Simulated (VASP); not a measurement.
# MgH2 (P-3m1) in VASP: vibrations by perturbation theory with PBE

Aim: the vibrations by perturbation theory of MgH2 with PBE.

Everything below comes from runs of VASP 6.6.1. Logs are shortened: lines on timing, memory, paths and dates and some standing lists are left out, and cuts for length are marked.

### 1 The cell of the first run

Symmetry: P-3m1, No. 164, trigonal system. The conventional cell has a = 3.019 Å, b = 3.019 Å, c = 5.373 Å, α = 90.00°, β = 90.00°, γ = 120.00°. Mg (site symmetry -3m) has 6 H at 1.98 Å within 2.6 Å. Within 2.6 Å of H (site symmetry 3m) lie 3 Mg at 1.98 Å and 3 H at 2.55 Å.

### 2 Vibrations by perturbation theory, PBE

Contents of INCAR:

```
SYSTEM = MgH2
PREC = Accurate
ENCUT = 520
EDIFF = 1E-8
ISMEAR = 0
SIGMA = 0.01
LREAL = .False.
LASPH = .True.
NELM = 60
ALGO = Normal
ISIF = 2
LWAVE = .False.
LCHARG = .False.
GGA = PE
NBANDS = 9
IBRION = 8
NSW = 1
LEPSILON = .True.
```

Contents of KPOINTS:

```
Automatic mesh
0
Gamma
  12 12 6
  0 0 0
```

Contents of POSCAR:

```
MgH2
1.0
    3.0188805863      0.0000000000      0.0000000000
   -1.5094402931      2.6144272788      0.0000000000
    0.0000000000      0.0000000000      5.3733034145
Mg H
1 2
Direct
    0.0000000000      0.0000000000      0.0000000000
    0.3333333333      0.6666666667      0.1734163514
    0.6666666667      0.3333333333      0.8265836486
```

Potentials or basis: VASP PAW PBE potentials, release 64 (Mg, H).

Launch:

```
> cat potpaw_PBE.64/Mg/POTCAR potpaw_PBE.64/H/POTCAR > POTCAR
> mpirun -np 1 vasp_std > vasp.out
```

OUTCAR:

```text
SYSTEM = MgH2
   PREC = Accurate
   ENCUT = 520
   EDIFF = 1E-8
   ISMEAR = 0
   LREAL = .False.
   LASPH = .True.
   NELM = 60
   ISIF = 2
   GGA = PE
   IBRION = 8
   NSW = 1
   LEPSILON = .True.

 ion  position               nearest neighbor table
   1  0.000  0.000  0.000-   2 1.98   3 1.98   3 1.98   2 1.98   3 1.98   2 1.98
   2  0.333  0.667  0.173-   1 1.98   1 1.98   1 1.98
   3  0.667  0.333  0.827-   1 1.98   1 1.98   1 1.98

  LATTYP: Found a hexagonal cell.
 ALAT       =     3.0188805863
 C/A-ratio  =     1.7798992908

  Lattice vectors:

 A1 = (   3.0188805863,   0.0000000000,   0.0000000000)
 A2 = (  -1.5094402931,   2.6144272788,   0.0000000000)
 A3 = (   0.0000000000,   0.0000000000,   5.3733034145)

Analysis of symmetry for initial positions (statically):
=====================================================================
 Subroutine PRICEL returns:
 Original cell was already a primitive cell.

 Routine SETGRP: Setting up the symmetry group for a
 hexagonal supercell.

 Subroutine GETGRP returns: Found 12 space group operations
 (whereof 12 operations were pure point group operations)
 out of a pool of 24 trial point group operations.

The static configuration has the point symmetry D_3d.

Analysis of symmetry for dynamics (positions and initial velocities):
=====================================================================
 Subroutine PRICEL returns:
 Original cell was already a primitive cell.

 Routine SETGRP: Setting up the symmetry group for a
 hexagonal supercell.

 Subroutine GETGRP returns: Found 12 space group operations
 (whereof 12 operations were pure point group operations)
 out of a pool of 24 trial point group operations.

The dynamic configuration has the point symmetry D_3d.

 Subroutine INISYM returns: Found 12 space group operations
 (whereof 12 operations are pure point group operations),
 and found     1 'primitive' translations

----------------------------------------------------------------------------------------

                                     Primitive cell

  volume of cell :      42.4096

  direct lattice vectors                    reciprocal lattice vectors
     3.018880586  0.000000000  0.000000000     0.331248611  0.191246475  0.000000000
    -1.509440293  2.614427279  0.000000000     0.000000000  0.382492949  0.000000000
     0.000000000  0.000000000  5.373303414     0.000000000  0.000000000  0.186105255

  length of vectors
     3.018880586  3.018880586  5.373303414     0.382492949  0.382492949  0.186105255

  position of ions in fractional coordinates (direct lattice)
     0.000000000  0.000000000  0.000000000
     0.333333333  0.666666667  0.173416351
     0.666666667  0.333333333  0.826583649

  ion indices of the primitive-cell ions
   primitive index   ion index
                 1           1
                 2           2
                 3           3

----------------------------------------------------------------------------------------

 KPOINTS: Automatic mesh

Automatic generation of k-mesh.
 Grid dimensions read from file:
 generate k-points for:   12   12    6

 Generating k-lattice:

  Cartesian coordinates                     Fractional coordinates (reciprocal lattice)
     0.027604051  0.015937206  0.000000000     0.083333333  0.000000000  0.000000000
     0.000000000  0.031874412  0.000000000     0.000000000  0.083333333  0.000000000
     0.000000000  0.000000000  0.031017542     0.000000000  0.000000000  0.166666667

  Length of vectors
     0.031874412  0.031874412  0.031017542

  Shift w.r.t. Gamma in fractional coordinates (k-lattice)
     0.000000000  0.000000000  0.000000000

 Subroutine IBZKPT returns following result:
 ===========================================

 Found    100 irreducible k-points:

 Following reciprocal coordinates:
            Coordinates               Weight
[... 419 lines left out ...]
 ------------------------------------------------------

 Free energy of the ion-electron system (eV)
  ---------------------------------------------------
  ---------------------------------------------------
  free energy    TOTEN  =        -0.29630906 eV

  energy without entropy =       -0.29630906

------------------------ aborting loop because EDIFF is reached ----------------------------------------

--------------------------------------- Ionic step        2  -------------------------------------------

------------------------ aborting loop because EDIFF is reached ----------------------------------------

--------------------------------------- Ionic step        3  -------------------------------------------

------------------------ aborting loop because EDIFF is reached ----------------------------------------

 PIEZOELECTRIC TENSOR FIELD DIRECTION 3  (e Angst)
 -----------------------------------------------------------------------------
    -0.00029 -0.00000 -0.00000           ( -0.00000 -0.00000 -0.00000)
    -0.00000 -0.00029  0.00000           ( -0.00000 -0.00000 -0.00000)
     0.00000  0.00000 -0.00038           ( -0.00000 -0.00000 -0.00000)

 PIEZOELECTRIC TENSOR FIELD DIRECTION 3  (C/m^2)
 -----------------------------------------------------------------------------
    -0.00011 -0.00000 -0.00000
    -0.00000 -0.00011  0.00000
     0.00000  0.00000 -0.00014

--------------------------------------- Ionic step        4  -------------------------------------------

------------------------ aborting loop because EDIFF is reached ----------------------------------------

[... ionic steps 5 to 5 ...]

--------------------------------------- Ionic step        6  -------------------------------------------

------------------------ aborting loop because EDIFF is reached ----------------------------------------

--------------------------------------- Ionic step        7  -------------------------------------------

------------------------ aborting loop because EDIFF is reached ----------------------------------------

[... ionic steps 8 to 8 ...]

--------------------------------------- Ionic step        9  -------------------------------------------

 Free energy of the ion-electron system (eV)
  ---------------------------------------------------
  ---------------------------------------------------
  free energy    TOTEN  =        -0.01850073 eV

  energy without entropy =       -0.01850073

------------------------ aborting loop because EDIFF is reached ----------------------------------------

 INTERNAL STRAIN TENSOR  FOR ION    2  DIRECTION 3   (eV/Angst):
 -----------------------------------------------------------------------------
    -1.90252 -0.00000 -0.00000
    -0.00000 -1.90252  0.00000
    -0.00000  0.00000 -3.70979

 MACROSCOPIC STATIC DIELECTRIC TENSOR (including local field effects in DFT)
 ------------------------------------------------------
           3.197930     0.000000    -0.000000
           0.000000     3.197930     0.000000
           0.000000     0.000000     2.194097
 ------------------------------------------------------

 PIEZOELECTRIC TENSOR (including local field effects)  for field in x, y, z        (e  Angst)
          XX          YY          ZZ          XY          YZ          ZX
  --------------------------------------------------------------------------------
  x     0.00000     0.00000     0.00000     0.00000     0.00000     0.00000
  y     0.00000     0.00000     0.00000     0.00000     0.00000     0.00000
  z     0.00000     0.00000     0.00000     0.00000     0.00000     0.00000

 PIEZOELECTRIC TENSOR (including local field effects)  for field in x, y, z        (C/m^2)
          XX          YY          ZZ          XY          YZ          ZX
  --------------------------------------------------------------------------------
  x     0.00000     0.00000     0.00000     0.00000     0.00000     0.00000
  y     0.00000     0.00000     0.00000     0.00000     0.00000     0.00000
  z     0.00000     0.00000     0.00000     0.00000     0.00000     0.00000

 BORN EFFECTIVE CHARGES (including local field effects) (in |e|, cummulative output)
 ---------------------------------------------------------------------------------
 ion    1
    1     1.95163     0.00000     0.00000
    2     0.00000     1.95163     0.00000
    3    -0.00000     0.00000     0.87831
 ion    2
    1    -0.97581    -0.00000     0.00000
    2    -0.00000    -0.97581    -0.00000
    3     0.00000    -0.00000    -0.43916
 ion    3
    1    -0.97581    -0.00000     0.00000
    2    -0.00000    -0.97581    -0.00000
    3     0.00000    -0.00000    -0.43916

 INTERNAL STRAIN TENSOR FOR ION    3 for displacements in x,y,z  (eV/Angst):
          X           Y           Z          XY          YZ          ZX
  --------------------------------------------------------------------------------
  x    -0.00000     0.00000    -0.00000    -0.02317     0.00000     3.92158
  y    -0.02317     0.02317     0.00000     0.00000     3.92075     0.00000
  z     1.90252     1.90252     3.70979     0.00000     0.00000     0.00000

 SECOND DERIVATIVES (NOT SYMMETRIZED)
 ------------------------------------
               1X          1Y          1Z          2X          2Y          2Z          3X          3Y          3Z
  1X    -4.577271   -0.000000    0.000000    2.288636    0.000000    0.000000    2.288636    0.000000    0.000000
  1Y    -0.000000   -4.577271    0.000000    0.000000    2.288636    0.000000    0.000000    2.288636    0.000000
  1Z     0.000000    0.000000   -5.869372    0.000000   -0.000000    2.934686   -0.000000   -0.000000    2.934686
  2X     2.289996    0.000000    0.000000   -3.253879   -0.000000    0.000000    0.963883    0.000000   -0.000000
  2Y     0.000000    2.289996    0.000000   -0.000000   -3.253879   -0.000000    0.000000    0.963883    0.000000
  2Z     0.000000   -0.000000    2.933190   -0.000000    0.000000   -3.463462    0.000000   -0.000000    0.530272
  3X     2.289996    0.000000    0.000000    0.963883    0.000000   -0.000000   -3.253879   -0.000000    0.000000
  3Y     0.000000    2.289996    0.000000    0.000000    0.963883    0.000000   -0.000000   -3.253879   -0.000000
  3Z     0.000000   -0.000000    2.933190    0.000000   -0.000000    0.530272   -0.000000    0.000000   -3.463462

 Eigenvectors and eigenvalues of the dynamical matrix
 ----------------------------------------------------

   1 f  =   32.106411 THz   201.730532 2PiTHz 1070.954605 cm-1   132.781388 meV
             X         Y         Z           dx          dy          dz
      0.000000  0.000000  0.000000    -0.000000   -0.000000    0.000000
     -0.000000  1.742952  0.931819    -0.210145   -0.675159   -0.000000
      1.509440  0.871476  4.441485     0.210145    0.675159    0.000000
[... 43 lines left out ...]
   9 f/i=    0.001938 THz     0.012176 2PiTHz    0.064643 cm-1     0.008015 meV
             X         Y         Z           dx          dy          dz
      0.000000  0.000000  0.000000    -0.565567    0.777268   -0.000000
     -0.000000  1.742952  0.931819    -0.114685    0.157614   -0.000000
      1.509440  0.871476  4.441485    -0.114685    0.157614   -0.000000

--------------------------------------------------------------------------------------------------------

 MACROSCOPIC STATIC DIELECTRIC TENSOR IONIC CONTRIBUTION
 ------------------------------------------------------
           3.549802     0.000000     0.000000
           0.000000     3.549802    -0.000000
           0.000000    -0.000000     0.560895
 ------------------------------------------------------

 ELASTIC MODULI CONTR FROM IONIC RELAXATION (kBar)
 Direction    XX          YY          ZZ          XY          YZ          ZX
 --------------------------------------------------------------------------------
 XX         -68.4884    -68.4692   -133.5293     -0.0000      1.6273      0.0000
 YY         -68.4692    -68.4884   -133.5293     -0.0000     -1.6273     -0.0000
 ZZ        -133.5293   -133.5293   -260.3737     -0.0000     -0.0000      0.0000
 XY          -0.0000     -0.0000     -0.0000     -0.0096     -0.0000      1.6277
 YZ           1.6273     -1.6273     -0.0000     -0.0000   -275.3807     -0.0000
 ZX           0.0000     -0.0000      0.0000      1.6277     -0.0000   -275.4975
 --------------------------------------------------------------------------------

 PIEZOELECTRIC TENSOR IONIC CONTR  for field in x, y, z        (C/m^2)
          XX          YY          ZZ          XY          YZ          ZX
  --------------------------------------------------------------------------------
  x     0.00000     0.00000     0.00000    -0.00000    -0.00000     0.00000
  y    -0.00000    -0.00000    -0.00000     0.00000     0.00000    -0.00000
  z     0.00000     0.00000     0.00000     0.00000     0.00000    -0.00000
```

Wall time 6.1 min (1 thread of Intel Xeon Platinum 8375C at 2.90GHz (Ice Lake), shared host); peak memory 0.51 GiB.

What came out:

```
Electronic dielectric tensor (diagonal) : 3.20, 3.20, 2.19
Born charges (mean of the diagonal)     : Mg +1.59; H -0.80 e
Highest phonon frequency at Γ           : 1071 cm⁻¹
```

Phonon frequencies in cm⁻¹ (negative: imaginary):
```
              q point                       frequencies
(0.000, 0.000, 0.000)  0 0 0 821 821 929 1042 1071 1071
```

Electronic dielectric tensor:
```
3.20 0.00 0.00
0.00 3.20 0.00
0.00 0.00 2.19
```

Born effective charge tensors (e):
atom 1, Mg
```
1.95 0.00 0.00
0.00 1.95 0.00
0.00 0.00 0.88
```
atom 2, H
```
-0.98  0.00  0.00
 0.00 -0.98  0.00
 0.00  0.00 -0.44
```
atom 3, H
```
-0.98  0.00  0.00
 0.00 -0.98  0.00
 0.00  0.00 -0.44
```
